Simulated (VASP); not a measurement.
## BeH2: single point with PBE

BeH2:

```
CELL_PARAMETERS angstrom
3.58152 0.00000 0.00000
0.00000 3.58152 0.00000
0.00000 0.00000 3.06943
ATOMIC_POSITIONS crystal
Be 0.50000 0.00000 0.97157
Be 0.00000 0.50000 0.97157
H 0.73621 0.73621 0.71469
H 0.26379 0.26379 0.71469
H 0.26379 0.73621 0.71469
H 0.73621 0.26379 0.71469
```

```
Program                : VASP 6.6.1
Task                   : single point
Functional             : PBE
Potentials or basis    : VASP PAW PBE potentials, release 64 (Be, H)
Cutoff                 : 600 eV
k mesh                 : 3 × 3 × 3
Occupations            : gaussian, width 0.15 eV
Spin                   : no spin polarisation
Dipole correction      : no
Further INCAR settings : ALGO = Normal; EDIFF = 1e-06; NBANDS = 13
```

The pressure is 0.0 GPa and the largest force is 0.007 eV/Å. The band gap on the k mesh is zero (band 4 reaches 4.28 eV, above the bottom of band 5 at 2.31 eV).

Forces in eV/Å, atoms in the order of the input:
```
Be   0.000  0.000  0.007
Be   0.000  0.000  0.007
H    0.004  0.004 -0.004
H   -0.004 -0.004 -0.004
H   -0.004  0.004 -0.004
H    0.004 -0.004 -0.004
```

Stress tensor (GPa, compression positive):
```
 0.33  0.00  0.00
 0.00  0.33  0.00
 0.00  0.00 -0.68
```

Levels at points of the mesh, in eV from the Fermi level:
```
           k point  band 1  band 2  band 3  band 4  band 5  band 6  band 7  band 8
(0.00, 0.00, 0.00)  -11.43   -4.41   -4.41    1.93    2.91    4.36    4.69    7.91
```

It took 10 s on 1 thread of Intel Xeon 8259CL, on a shared host, peak memory 0.15 GiB.

Caveat: the k points lie up to 0.68 Å⁻¹ apart.
